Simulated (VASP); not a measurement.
# Li (Im-3m) in VASP: elastic constants with PBE

Aim: the elastic constants of Li with PBE.

Everything below comes from runs of VASP 6.6.1. Logs are shortened: lines on timing, memory, paths and dates and some standing lists are left out, and cuts for length are marked.

### Step 1. The cell of the first run

The structure is cubic, space group Im-3m (No. 229). The conventional cell has a = 3.437 Å, b = 3.437 Å, c = 3.437 Å, α = 90.00°, β = 90.00°, γ = 90.00°. Within 3.9 Å of Li (site symmetry m-3m) lie 14 Li at 2.98 to 3.44 Å.

### Step 2. Elastic constants, PBE

Contents of INCAR:

```
PREC     = Accurate       # precision mode
ENCUT    = 600            # plane-wave cutoff, eV
EDIFF    = 1E-8           # SCF threshold, eV
ISMEAR   = -1             # smearing method
SIGMA    = 0.15           # smearing width, eV
LREAL    = False          # projectors in reciprocal space
LASPH    = True           # aspherical terms in the spheres
NELM     = 80             # most SCF steps
ALGO     = Normal         # electronic algorithm
ISIF     = 3              # what is computed and relaxed
LWAVE    = False          # write WAVECAR
LCHARG   = False          # write CHGCAR
GGA      = PE             # functional
IBRION   = 6              # ionic algorithm
NFREE    = 2            
POTIM    = 0.015          # step
NSW      = 1              # ionic steps
```

Contents of KPOINTS:

```
regular mesh
0
Gamma
  24 24 24
```

Contents of POSCAR:

```
Li
1.0
   -1.7187322429      1.7187322429      1.7187322429
    1.7187322429     -1.7187322429      1.7187322429
    1.7187322429      1.7187322429     -1.7187322429
Li
1
Direct
    0.0000000000      0.0000000000      0.0000000000
```

Potentials or basis: VASP PAW PBE potentials, release 64 (Li_sv).

Run with:

```console
$ cat potpaw_PBE.64/Li_sv/POTCAR > POTCAR
$ mpirun -np 1 vasp_std > vasp.out
```

OUTCAR:

```text
PREC = Accurate
   ENCUT = 600
   EDIFF = 1E-8
   ISMEAR = -1
   LREAL = False
   LASPH = True
   NELM = 80
   ISIF = 3
   GGA = PE
   IBRION = 6
   NFREE = 2
   POTIM = 0.015
   NSW = 1

 ion  position               nearest neighbor table
   1  0.000  0.000  0.000-

  LATTYP: Found a body centered cubic cell.
 ALAT       =     3.4374644858

  Lattice vectors:

 A1 = (  -1.7187322429,   1.7187322429,   1.7187322429)
 A2 = (   1.7187322429,  -1.7187322429,   1.7187322429)
 A3 = (   1.7187322429,   1.7187322429,  -1.7187322429)

Analysis of symmetry for initial positions (statically):
=====================================================================
 Subroutine PRICEL returns:
 Original cell was already a primitive cell.

 Routine SETGRP: Setting up the symmetry group for a
 body centered cubic supercell.

 Subroutine GETGRP returns: Found 48 space group operations
 (whereof 48 operations were pure point group operations)
 out of a pool of 48 trial point group operations.

The static configuration has the point symmetry O_h .

Analysis of symmetry for dynamics (positions and initial velocities):
=====================================================================
 Subroutine PRICEL returns:
 Original cell was already a primitive cell.

 Routine SETGRP: Setting up the symmetry group for a
 body centered cubic supercell.

 Subroutine GETGRP returns: Found 48 space group operations
 (whereof 48 operations were pure point group operations)
 out of a pool of 48 trial point group operations.

The dynamic configuration has the point symmetry O_h .

 Subroutine INISYM returns: Found 48 space group operations
 (whereof 48 operations are pure point group operations),
 and found     1 'primitive' translations

----------------------------------------------------------------------------------------

                                     Primitive cell

  volume of cell :      20.3088

  direct lattice vectors                    reciprocal lattice vectors
    -1.718732243  1.718732243  1.718732243     0.000000000  0.290912096  0.290912096
     1.718732243 -1.718732243  1.718732243     0.290912096  0.000000000  0.290912096
     1.718732243  1.718732243 -1.718732243     0.290912096  0.290912096  0.000000000

  length of vectors
     2.976931569  2.976931569  2.976931569     0.411411832  0.411411832  0.411411832

  position of ions in fractional coordinates (direct lattice)
     0.000000000  0.000000000  0.000000000

  ion indices of the primitive-cell ions
   primitive index   ion index
                 1           1

----------------------------------------------------------------------------------------

 KPOINTS: regular mesh

Automatic generation of k-mesh.
 Grid dimensions read from file:
 generate k-points for:   24   24   24

 Generating k-lattice:

  Cartesian coordinates                     Fractional coordinates (reciprocal lattice)
     0.000000000  0.012121337  0.012121337     0.041666667  0.000000000  0.000000000
     0.012121337  0.000000000  0.012121337     0.000000000  0.041666667  0.000000000
     0.012121337  0.012121337  0.000000000     0.000000000  0.000000000  0.041666667

  Length of vectors
     0.017142160  0.017142160  0.017142160

  Shift w.r.t. Gamma in fractional coordinates (k-lattice)
     0.000000000  0.000000000  0.000000000

 Subroutine IBZKPT returns following result:
 ===========================================

 Found    413 irreducible k-points:

 Following reciprocal coordinates:
            Coordinates               Weight
  0.000000  0.000000  0.000000      1.000000
  0.041667  0.000000  0.000000     12.000000
  0.083333  0.000000  0.000000     12.000000
  0.125000  0.000000  0.000000     12.000000
  0.166667  0.000000  0.000000     12.000000
  0.208333  0.000000  0.000000     12.000000
[... 16 lines left out ...]
  0.416667  0.041667  0.000000     48.000000
[... 27 lines left out ...]
   ISYM   =      2    0-nonsym 1-usesym 2-fastsym
   POTIM  = 0.0150    time-step for ionic-motion
   TEBEG  =    0.0;   TEEND  =   0.0 temperature during run
   PSTRESS=    0.0 pullay stress
   NELECT =       3.0000    total number of electrons
   NUPDOWN=      -1.0000    fix difference up-down
   EMIN   =  10.00;   EMAX   =-10.00  energy-range for DOS
   EFERMI =   0.00;   METHOD = LEGACY
   ISMEAR =    -1;   SIGMA  =   0.15  broadening in eV -4-tet -1-fermi 0-gaus
   EFERMI_NEDOS =   21; number of points for ismear=-14 and -15
   IALGO  =     38    algorithm
   IMIX   =      4    mixing-type and parameters
     AMIX     =   0.40;   BMIX     =  1.00
     AMIX_MAG =   1.60;   BMIX_MAG =  1.00
  volume/ion in A,a.u.               =      20.31       137.05
  Fermi-wavevector in a.u.,A,eV,Ry     =   0.865407  1.635382 10.189799  0.748929
  Thomas-Fermi vector in A             =   1.983646
   LORBIT       =      0    0 simple, 1 ext, 2 COOP (PROOUT), +10 PAW based schemes
   GGA     = PE    functional components
   LHFCALC =     F    Hartree Fock is set to
   AEXX    =    0.0000 exact exchange contribution
   IVDW    =     0    specifies the selected vdW correction
   LEPSILON=     F    determine dielectric tensor
   LRPA    =     F    only Hartree local field effects (RPA)
 finite differences with symmetry
 non-spin polarized calculation
  energy-cutoff  :      600.00
  volume of cell :       20.31
 maximum number of plane-waves:       692
   NGX = 11   NGY = 11   NGZ = 11

--------------------------------------- Ionic step        1  -------------------------------------------

 number of electron       3.0000000 magnetization

 Free energy of the ion-electron system (eV)
  ---------------------------------------------------
  ext. energy  EPLUGINS =         0.00000000
  ---------------------------------------------------
  free energy    TOTEN  =        -1.92214773 eV

  energy without entropy =       -1.88668700  energy(sigma->0) =       -1.90441737

------------------------ aborting loop because EDIFF is reached ----------------------------------------

  FORCE on cell =-STRESS in cart. coord.  units (eV):
  Direction    XX          YY          ZZ          XY          YZ          ZX
  --------------------------------------------------------------------------------------
  -------------------------------------------------------------------------------------
  Total       -0.0142183     -0.0142183     -0.0142183      0.0000000     -0.0000000      0.0000000
  in kB       -1.1216903     -1.1216903     -1.1216903      0.0000000     -0.0000000      0.0000000
  external PRESSURE =      -1.1216903 kB  Pullay stress =       0.0000000 kB
[... 86 lines left out ...]
  FREE ENERGIE OF THE ION-ELECTRON SYSTEM (eV)
  ---------------------------------------------------
  free  energy   TOTEN  =        -1.9221570568 eV

  energy  without entropy=       -1.8868652667  energy(sigma->0) =       -1.90451116

[... ionic steps 4 to 12 ...]

--------------------------------------- Ionic step       13  -------------------------------------------

 number of electron       2.9999999 magnetization

------------------------ aborting loop because EDIFF is reached ----------------------------------------
[... 65 lines left out ...]
--------------------------------------- Ionic step       15  -------------------------------------------

 number of electron       2.9999999 magnetization

 Free energy of the ion-electron system (eV)
  ---------------------------------------------------
  ext. energy  EPLUGINS =         0.00000000
  ---------------------------------------------------
  free energy    TOTEN  =        -1.92214644 eV

  energy without entropy =       -1.88668570  energy(sigma->0) =       -1.90441607

 E-fermi :   0.6189     XC(G=0):  -7.0398

 val. band max:        0.6057470652   @ k =   0.2917   0.2083  -0.0000
 cond. band min:       0.6211457614   @ k =  -0.3750   0.4583   0.0833
 fundamental gap:      0.0153986963
 Fermi energy:         0.6188681442

 k-point     1 :       0.0000    0.0000    0.0000
  band No.  band energies     occupation
      1     -45.9108      2.00000
      2      -2.9390      2.00000
      3      15.2045      0.00000
      4      15.2045      0.00000
      5      15.2045      0.00000
[... 177 lines left out ...]
 k-point    24 :       0.4583    0.0417    0.0000
  band No.  band energies     occupation
      1     -45.8916      2.00000
      2       0.8431      0.36644
      3       3.9502      0.00000
      4      10.8379      0.00000
      5      12.0622      0.00000

 [... further k-points ...]

------------------------ aborting loop because EDIFF is reached ----------------------------------------

  FORCE on cell =-STRESS in cart. coord.  units (eV):
  Direction    XX          YY          ZZ          XY          YZ          ZX
  --------------------------------------------------------------------------------------
  -------------------------------------------------------------------------------------
  Total       -0.0138018     -0.0138018     -0.0138018      0.0000000      0.0000000     -0.0000000
  in kB       -1.0888335     -1.0888335     -1.0888335      0.0000000      0.0000000     -0.0000000
  external PRESSURE =      -1.0888335 kB  Pullay stress =       0.0000000 kB
[... 16 lines left out ...]
  FREE ENERGIE OF THE ION-ELECTRON SYSTEM (eV)
  ---------------------------------------------------
  free  energy   TOTEN  =        -1.9221464439 eV

  energy  without entropy=       -1.8866857009  energy(sigma->0) =       -1.90441607

 INTERNAL STRAIN TENSORS FROM STRAINED CELLS
 ============================================

 INTERNAL STRAIN TENSOR FOR ION    1 for displacements in x,y,z  (eV/Angst):
          X           Y           Z          XY          YZ          ZX
  --------------------------------------------------------------------------------
  x     0.00000     0.00000    -0.00000     0.00000     0.00000     0.00000
  y    -0.00000    -0.00000     0.00000     0.00000    -0.00000     0.00000
  z    -0.00000     0.00000    -0.00000     0.00000    -0.00000    -0.00000

 INTERNAL STRAIN TENSORS FROM DISPLACED ATOMS
 ============================================

 INTERNAL STRAIN TENSOR FOR ION    1 for displacements in x,y,z  (eV/Angst):
          X           Y           Z          XY          YZ          ZX
  --------------------------------------------------------------------------------
  x     0.00000     0.00000     0.00000     0.00000     0.00000     0.00000
  y     0.00000     0.00000     0.00000     0.00000     0.00000     0.00000
  z     0.00000     0.00000     0.00000     0.00000     0.00000     0.00000

 Eigenvectors and eigenvalues of the dynamical matrix
 ----------------------------------------------------

   1 f  =    0.000000 THz     0.000000 2PiTHz    0.000000 cm-1     0.000000 meV
             X         Y         Z           dx          dy          dz
      0.000000  0.000000  0.000000    -0.398818   -0.917030    0.000000

   2 f  =    0.000000 THz     0.000000 2PiTHz    0.000000 cm-1     0.000000 meV
             X         Y         Z           dx          dy          dz
      0.000000  0.000000  0.000000     0.000000    0.000000    1.000000

   3 f  =    0.000000 THz     0.000000 2PiTHz    0.000000 cm-1     0.000000 meV
             X         Y         Z           dx          dy          dz
      0.000000  0.000000  0.000000    -0.917030    0.398818    0.000000

--------------------------------------------------------------------------------------------------------

 ELASTIC MODULI CONTR FROM IONIC RELAXATION (kBar)
 Direction    XX          YY          ZZ          XY          YZ          ZX
 --------------------------------------------------------------------------------
 XX           0.0000      0.0000      0.0000      0.0000      0.0000      0.0000
 YY           0.0000      0.0000      0.0000      0.0000      0.0000      0.0000
 ZZ           0.0000      0.0000      0.0000      0.0000      0.0000      0.0000
 XY           0.0000      0.0000      0.0000      0.0000      0.0000      0.0000
 YZ           0.0000      0.0000      0.0000      0.0000      0.0000      0.0000
 ZX           0.0000      0.0000      0.0000      0.0000      0.0000      0.0000
 --------------------------------------------------------------------------------

 TOTAL ELASTIC MODULI (kBar)
 Direction    XX          YY          ZZ          XY          YZ          ZX
 --------------------------------------------------------------------------------
 XX         136.6635    126.7746    126.7746      0.0000     -0.0000      0.0000
 YY         126.7746    136.6635    126.7746      0.0000      0.0000      0.0000
 ZZ         126.7746    126.7746    136.6635     -0.0000     -0.0000      0.0000
 XY           0.0000      0.0000     -0.0000    108.5306      0.0000      0.0000
 YZ          -0.0000      0.0000     -0.0000      0.0000    108.5306      0.0000
 ZX           0.0000      0.0000      0.0000      0.0000      0.0000    108.5306
 --------------------------------------------------------------------------------
```

Run time: 8.8 min. Hardware: 1 thread of Intel Xeon 6975P-C (Granite Rapids), shared host; peak memory 0.76 GiB.

Results:

* Elastic constants C11, C12, C44: 14, 13, 11 GPa
* Voigt bulk modulus: 13 GPa

Elastic tensor in Voigt notation (GPa, in the Cartesian axes of the cell as first typed):
```
14 13 13  0  0  0
13 14 13  0  0  0
13 13 14  0  0  0
 0  0  0 11  0  0
 0  0  0  0 11  0
 0  0  0  0  0 11
```

Clamped-ion elastic tensor (GPa):
```
14 13 13  0  0  0
13 14 13  0  0  0
13 13 14  0  0  0
 0  0  0 11  0  0
 0  0  0  0 11  0
 0  0  0  0  0 11
```

Caveat: the cutoff is under 1.25 times the usual one of these potentials, so pressure, stress and relaxed cells hold a basis-set (Pulay) error.
